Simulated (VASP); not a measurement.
# FeCo (Pm-3m) in VASP: notebook

Runs on FeCo. Level: PBEsol. Tasks: single point.

All numbers are computed with VASP 6.6.1; they aren't measurements. Logs are shortened: lines on timing, memory, paths and dates and some standing lists are left out, and cuts for length are marked.

### 1 The cell of the first run

Symmetry: Pm-3m, No. 221, cubic system. Conventional cell: a = 2.621 Å, b = 2.621 Å, c = 2.621 Å, α = 90.00°, β = 90.00°, γ = 90.00°. Within 3.0 Å of Fe (site symmetry m-3m) lie 8 Co at 2.27 Å and 6 Fe at 2.62 Å. Within 3.0 Å of Co (site symmetry m-3m) lie 8 Fe at 2.27 Å and 6 Co at 2.62 Å.

### 2 Single point, PBEsol (9.00 Å³/atom)

Input file INCAR:

```
PREC = Accurate
ENCUT = 600
EDIFF = 1E-6
ISMEAR = 0
SIGMA = 0.15
LREAL = F
LASPH = T
NELM = 120
ALGO = Normal
ISIF = 2
LWAVE = F
LCHARG = F
GGA = PS
NBANDS = 16
GGA_COMPAT = F
```

Input file KPOINTS:

```
Automatic mesh
0
Gamma
  18 18 18
```

Input file POSCAR:

```
FeCo
1.0
    2.6208384551      0.0000000000      0.0000000000
    0.0000000000      2.6208384551      0.0000000000
    0.0000000000      0.0000000000      2.6208384551
Fe Co
1 1
Direct
    0.5000000000      0.5000000000      0.5000000000
    0.0000000000      0.0000000000      0.0000000000
```

Potentials or basis: VASP PAW PBE potentials, release 64 (Fe, Co).

Run with:

```
> cat potpaw_PBE.64/Fe/POTCAR potpaw_PBE.64/Co/POTCAR > POTCAR
> mpirun -np 1 vasp_std > vasp.out
```

OUTCAR:

```text
PREC = Accurate
   ENCUT = 600
   EDIFF = 1E-6
   ISMEAR = 0
   LREAL = F
   LASPH = T
   NELM = 120
   ISIF = 2
   GGA = PS

 ion  position               nearest neighbor table
   1  0.500  0.500  0.500-   2 2.27   2 2.27   2 2.27   2 2.27   2 2.27   2 2.27   2 2.27   2 2.27

   2  0.000  0.000  0.000-   1 2.27   1 2.27   1 2.27   1 2.27   1 2.27   1 2.27   1 2.27   1 2.27

  LATTYP: Found a simple cubic cell.
 ALAT       =     2.6208384551

  Lattice vectors:

 A1 = (   2.6208384551,   0.0000000000,   0.0000000000)
 A2 = (   0.0000000000,   2.6208384551,   0.0000000000)
 A3 = (   0.0000000000,   0.0000000000,   2.6208384551)

Analysis of symmetry for initial positions (statically):
=====================================================================
 Subroutine PRICEL returns:
 Original cell was already a primitive cell.

 Routine SETGRP: Setting up the symmetry group for a
 simple cubic supercell.

 Subroutine GETGRP returns: Found 48 space group operations
 (whereof 48 operations were pure point group operations)
 out of a pool of 48 trial point group operations.

The static configuration has the point symmetry O_h .

Analysis of symmetry for dynamics (positions and initial velocities):
=====================================================================
 Subroutine PRICEL returns:
 Original cell was already a primitive cell.

 Routine SETGRP: Setting up the symmetry group for a
 simple cubic supercell.

 Subroutine GETGRP returns: Found 48 space group operations
 (whereof 48 operations were pure point group operations)
 out of a pool of 48 trial point group operations.

The dynamic configuration has the point symmetry O_h .

 Subroutine INISYM returns: Found 48 space group operations
 (whereof 48 operations are pure point group operations),
 and found     1 'primitive' translations

----------------------------------------------------------------------------------------

                                     Primitive cell

  volume of cell :      18.0020

  direct lattice vectors                    reciprocal lattice vectors
     2.620838455  0.000000000  0.000000000     0.381557283  0.000000000  0.000000000
     0.000000000  2.620838455  0.000000000     0.000000000  0.381557283  0.000000000
     0.000000000  0.000000000  2.620838455     0.000000000  0.000000000  0.381557283

  length of vectors
     2.620838455  2.620838455  2.620838455     0.381557283  0.381557283  0.381557283

  position of ions in fractional coordinates (direct lattice)
     0.500000000  0.500000000  0.500000000
     0.000000000  0.000000000  0.000000000

  ion indices of the primitive-cell ions
   primitive index   ion index
                 1           1
                 2           2

----------------------------------------------------------------------------------------

 KPOINTS: Automatic mesh

Automatic generation of k-mesh.
 Grid dimensions read from file:
 generate k-points for:   18   18   18

 Generating k-lattice:

  Cartesian coordinates                     Fractional coordinates (reciprocal lattice)
     0.021197627  0.000000000  0.000000000     0.055555556  0.000000000  0.000000000
     0.000000000  0.021197627  0.000000000     0.000000000  0.055555556  0.000000000
     0.000000000  0.000000000  0.021197627     0.000000000  0.000000000  0.055555556

  Length of vectors
     0.021197627  0.021197627  0.021197627

  Shift w.r.t. Gamma in fractional coordinates (k-lattice)
     0.000000000  0.000000000  0.000000000

 Subroutine IBZKPT returns following result:
 ===========================================

 Found    220 irreducible k-points:

 Following reciprocal coordinates:
            Coordinates               Weight
  0.000000  0.000000  0.000000      1.000000
  0.055556  0.000000  0.000000      6.000000
  0.111111  0.000000  0.000000      6.000000
  0.166667  0.000000  0.000000      6.000000
  0.222222  0.000000  0.000000      6.000000
  0.277778  0.000000  0.000000      6.000000
[... 16 lines left out ...]
  0.277778  0.111111  0.000000     24.000000
  0.333333  0.111111  0.000000     24.000000
 [... further k-points ...]
   k-points           NKPTS =    220   k-points in BZ     NKDIM =    220   number of bands    NBANDS=     16
   number of dos      NEDOS =    301   number of ions     NIONS =      2
   total plane-waves  NPLWV =  13824
   dimension x,y,z NGX =    24 NGY =   24 NGZ =   24
   dimension x,y,z NGXF=    48 NGYF=   48 NGZF=   48
   ions per type =               1   1
   NGX,Y,Z   is equivalent  to a cutoff of  15.22, 15.22, 15.22 a.u.
   NGXF,Y,Z  is equivalent  to a cutoff of  30.45, 30.45, 30.45 a.u.
 SYSTEM =  unknown system
   PREC   = accura    normal or accurate (medium, high low for compatibility)
   ISTART =      0    job   : 0-new  1-cont  2-samecut
   ICHARG =      2    charge: 1-file 2-atom 10-const
   ISPIN  =      1    spin polarized calculation?
   LNONCOLLINEAR =      F non collinear calculations
   LSORBIT =      F    spin-orbit coupling
   LASPH  =      T    aspherical Exc in radial PAW
   ENCUT  =  600.0 eV  44.10 Ry    6.64 a.u.   5.23  5.23  5.23*2*pi/ulx,y,z
   NELM   =    120;   NELMIN=  2; NELMDL= -5     # of ELM steps
   EDIFF  = 0.1E-05   stopping-criterion for ELM
   LREAL  =      F    real-space projection
   EDIFFG = 0.1E-04   stopping-criterion for IOM
   NSW    =      0    number of steps for IOM
   IBRION =     -1    ionic relax: 0-MD 1-quasi-New 2-CG
   NFREE  =      0    steps in history (QN), initial steepest desc. (CG)
   ISIF   =      2    stress and relaxation
   ISYM   =      2    0-nonsym 1-usesym 2-fastsym
   POTIM  = 0.5000    time-step for ionic-motion
   TEBEG  =    0.0;   TEEND  =   0.0 temperature during run
   PSTRESS=    0.0 pullay stress
   NELECT =      17.0000    total number of electrons
   NUPDOWN=      -1.0000    fix difference up-down
   EMIN   =  10.00;   EMAX   =-10.00  energy-range for DOS
   EFERMI =   0.00;   METHOD = LEGACY
   ISMEAR =     0;   SIGMA  =   0.15  broadening in eV -4-tet -1-fermi 0-gaus
   EFERMI_NEDOS =   21; number of points for ismear=-14 and -15
   IALGO  =     38    algorithm
   IMIX   =      4    mixing-type and parameters
     AMIX     =   0.40;   BMIX     =  1.00
     AMIX_MAG =   1.60;   BMIX_MAG =  1.00
  volume/ion in A,a.u.               =       9.00        60.74
  Fermi-wavevector in a.u.,A,eV,Ry     =   1.606143  3.035170 35.098887  2.579695
  Thomas-Fermi vector in A             =   2.702377
   LORBIT       =      0    0 simple, 1 ext, 2 COOP (PROOUT), +10 PAW based schemes
   GGA     = PS    functional components
   LHFCALC =     F    Hartree Fock is set to
   AEXX    =    0.0000 exact exchange contribution
   IVDW    =     0    specifies the selected vdW correction
   LEPSILON=     F    determine dielectric tensor
   LRPA    =     F    only Hartree local field effects (RPA)
 non-spin polarized calculation
 Gauss-broadening in eV      SIGMA  =   0.15
  energy-cutoff  :      600.00
  volume of cell :       18.00
 maximum number of plane-waves:       624
 NGX is ok and might be reduce to    24
   NGX = 11   NGY = 11   NGZ = 11

 number of electron      17.0000007 magnetization

 Free energy of the ion-electron system (eV)
  ---------------------------------------------------
  ext. energy  EPLUGINS =         0.00000000
  ---------------------------------------------------
  free energy    TOTEN  =       -15.59231249 eV

  energy without entropy =      -15.52516840  energy(sigma->0) =      -15.55874045

 E-fermi :  10.6660     XC(G=0): -14.7118

 val. band max:       10.6654195911   @ k =   0.2222   0.0556   0.0000
 cond. band min:      10.6666056698   @ k =   0.4444   0.3333   0.2778
 fundamental gap:      0.0011860788
 Fermi energy:        10.6659667711

 k-point     1 :       0.0000    0.0000    0.0000
  band No.  band energies     occupation
      1       0.7287      2.00000
      2       5.0291      2.00000
      3       5.0291      2.00000
      4       8.3956      2.00000
      5       8.3956      2.00000
      6       8.3956      2.00000
[... 8 lines left out ...]
     15      29.2105      0.00000
     16      29.2105      0.00000

 k-point     2 :       0.0556    0.0000    0.0000
  band No.  band energies     occupation
      1       0.8055      2.00000
      2       5.0665      2.00000
      3       5.0679      2.00000
      4       8.3933      2.00000
      5       8.3933      2.00000
      6       8.4188      2.00000
[... 8 lines left out ...]
     15      29.2238      0.00000
     16      29.5744      0.00000

 k-point     3 :       0.1111    0.0000    0.0000
  band No.  band energies     occupation
      1       1.0336      2.00000
      2       5.1780      2.00000
      3       5.1789      2.00000
      4       8.3880      2.00000
      5       8.3880      2.00000
      6       8.4878      2.00000
[... 8 lines left out ...]
     15      29.2644      0.00000
     16      30.3512      0.00000

 k-point     4 :       0.1667    0.0000    0.0000
  band No.  band energies     occupation
      1       1.4055      2.00000
      2       5.3460      2.00000
      3       5.3613      2.00000
      4       8.3853      2.00000
      5       8.3853      2.00000
      6       8.6007      2.00000
[... 8 lines left out ...]
     15      29.3351      0.00000
     16      31.0942      0.00000
[... 324 lines left out ...]
 k-point    22 :       0.2222    0.1111    0.0000
  band No.  band energies     occupation
      1       2.1770      2.00000
      2       5.6500      2.00000
      3       5.7618      2.00000
      4       8.0713      2.00000
      5       8.2996      2.00000
      6       9.1273      2.00000
[... 8 lines left out ...]
     15      30.1763      0.00000
     16      32.8765      0.00000

 k-point    23 :       0.2778    0.1111    0.0000
  band No.  band energies     occupation
      1       2.7650      2.00000
      2       5.8275      2.00000
      3       6.0487      2.00000
      4       8.0527      2.00000
      5       8.2703      2.00000
      6       9.2939      2.00000
[... 8 lines left out ...]
     15      30.3670      0.00000
     16      32.0645      0.00000

 k-point    24 :       0.3333    0.1111    0.0000
  band No.  band energies     occupation
      1       3.4233      2.00000
      2       5.9337      2.00000
      3       6.3804      2.00000
      4       8.0744      2.00000
      5       8.2210      2.00000
      6       9.2336      2.00000
[... 8 lines left out ...]
     15      30.5734      0.00000
     16      30.9819      0.00000

 [... further k-points ...]
[... 5 lines left out ...]
  --------------------------------------------------------------------------------------
  -------------------------------------------------------------------------------------
  Total        4.7406951      4.7406951      4.7406951     -0.0000000      0.0000000     -0.0000000
  in kB      421.9216867    421.9216867    421.9216867     -0.0000000      0.0000000     -0.0000000
  external PRESSURE =     421.9216867 kB  Pullay stress =       0.0000000 kB

 VOLUME and BASIS-vectors are now :
 -----------------------------------------------------------------------------
  energy-cutoff  :      600.00
  volume of cell :       18.00
      direct lattice vectors                 reciprocal lattice vectors
     2.620838455  0.000000000  0.000000000     0.381557283  0.000000000  0.000000000
     0.000000000  2.620838455  0.000000000     0.000000000  0.381557283  0.000000000
     0.000000000  0.000000000  2.620838455     0.000000000  0.000000000  0.381557283

 POSITION                                       TOTAL-FORCE (eV/Angst)
 -----------------------------------------------------------------------------------
      1.31042      1.31042      1.31042         0.000000      0.000000      0.000000
      0.00000      0.00000      0.00000         0.000000      0.000000      0.000000
 -----------------------------------------------------------------------------------
    total drift:                                0.000000      0.000000     -0.000000

  FREE ENERGIE OF THE ION-ELECTRON SYSTEM (eV)
  ---------------------------------------------------
  free  energy   TOTEN  =       -15.5923124878 eV

  energy  without entropy=      -15.5251684041  energy(sigma->0) =      -15.55874045
```

Wall time 47 s (1 thread of Intel Xeon 8259CL, shared host); peak memory 0.22 GiB.

What came out:

* Free energy: -15.5923 eV
* Pressure: 42.2 GPa
* Band gap on the k mesh: zero (an odd number of electrons rules out a gap without spin polarisation)

Caveat: the cell stands under pressure; the PAW data sets were made with another functional, which shifts forces and pressure a little; the run has no spin polarisation. Spin polarisation is off, so any magnetic state and its effect on volume and gap are missing.

### 3 Single point, PBEsol (9.66 Å³/atom)

This run uses another cell than the first one, of 9.66 Å³/atom.

Input file INCAR:

```
PREC = Accurate ; ENCUT = 600
EDIFF = 1E-6 ; ISMEAR = 0
SIGMA = 0.15 ; LREAL = F
LASPH = T ; NELM = 120
ALGO = Normal ; ISIF = 2
LWAVE = F ; LCHARG = F
GGA = PS ; NBANDS = 16
GGA_COMPAT = F
```

KPOINTS is that of step 2.

Input file POSCAR:

```
FeCo
1.0
    2.6832062317      0.0000000000      0.0000000000
    0.0000000000      2.6832062317      0.0000000000
    0.0000000000      0.0000000000      2.6832062317
Fe Co
1 1
Direct
    0.5000000000      0.5000000000      0.5000000000
    0.0000000000      0.0000000000      0.0000000000
```

Potentials or basis: VASP PAW PBE potentials, release 64 (Fe, Co).

Run with:

```
> cat potpaw_PBE.64/Fe/POTCAR potpaw_PBE.64/Co/POTCAR > POTCAR
> mpirun -np 1 vasp_std > vasp.out
```

Wall time 53 s (1 thread of Intel Xeon 8259CL, shared host); peak memory 0.21 GiB.

The run converged. Its results:

- Free energy: -15.8144 eV
- Pressure: 13.5 GPa
- Band gap on the k mesh: zero (an odd number of electrons rules out a gap without spin polarisation)

Levels at points of the mesh, in eV from the Fermi level:
```csv
k point,band 5,band 6,band 7,band 8,band 9,band 10,band 11,band 12
"(0.00, 0.00, 0.00)",-2.05,-2.05,-0.17,-0.17,0.99,0.99,0.99,11.04
"(0.50, 0.00, 0.00)",-1.72,-1.72,-1.35,-1.35,-0.84,-0.30,0.89,1.51
"(0.50, 0.50, 0.00)",-0.30,-0.19,-0.10,0.39,0.41,0.41,1.32,1.32
"(0.50, 0.50, 0.50)",-3.31,-3.31,-0.14,-0.14,0.44,0.44,9.82,9.82
```

Caveat: the cell stands under pressure; the PAW data sets were made with another functional, which shifts forces and pressure a little; the run has no spin polarisation. Spin polarisation is off, so any magnetic state and its effect on volume and gap are missing.

### 4 Single point, PBEsol (10.32 Å³/atom)

This run uses another cell than the first one, of 10.32 Å³/atom.

Input file INCAR:

```
PREC = Accurate
ENCUT = 600
EDIFF = 1E-6
ISMEAR = 0
SIGMA = 0.15
LREAL = False
LASPH = True
NELM = 120
ALGO = Normal
ISIF = 2
LWAVE = False
LCHARG = True
GGA = PS
LELF = True
LVHAR = True
NBANDS = 16
GGA_COMPAT = False
```

KPOINTS is that of step 3.

Input file POSCAR:

```
FeCo
1.0
    2.7428907279      0.0000000000      0.0000000000
    0.0000000000      2.7428907279      0.0000000000
    0.0000000000      0.0000000000      2.7428907279
Fe Co
1 1
Direct
    0.5000000000      0.5000000000      0.5000000000
    0.0000000000      0.0000000000      0.0000000000
```

Run with:

```
> cat potpaw_PBE.64/Fe/POTCAR potpaw_PBE.64/Co/POTCAR > POTCAR
> mpirun -np 1 vasp_std > vasp.out
```

It took 58 s on 1 thread of Intel Xeon 8259CL, shared host; peak memory 0.23 GiB.

It converged, with:

- Free energy: -15.8403 eV
- Pressure: -6.2 GPa
- Band gap on the k mesh: zero (an odd number of electrons rules out a gap without spin polarisation)

Levels at points of the mesh, in eV from the Fermi level:
| k point | band 5 | band 6 | band 7 | band 8 | band 9 | band 10 | band 11 | band 12 |
| --- | --- | --- | --- | --- | --- | --- | --- | --- |
| (0.00, 0.00, 0.00) | -1.87 | -1.87 | -0.15 | -0.15 | 0.90 | 0.90 | 0.90 | 10.54 |
| (0.50, 0.00, 0.00) | -1.56 | -1.56 | -1.22 | -1.22 | -0.77 | -0.27 | 0.78 | 1.36 |
| (0.50, 0.50, 0.00) | -0.27 | -0.17 | -0.10 | 0.35 | 0.43 | 0.43 | 1.19 | 1.19 |
| (0.50, 0.50, 0.50) | -3.02 | -3.02 | -0.13 | -0.13 | 0.40 | 0.40 | 9.31 | 9.31 |

Caveat: the cell stands under tension; the PAW data sets were made with another functional, which shifts forces and pressure a little; the run has no spin polarisation. Spin polarisation is off, so any magnetic state and its effect on volume and gap are missing.

[end of part 1 of 2]
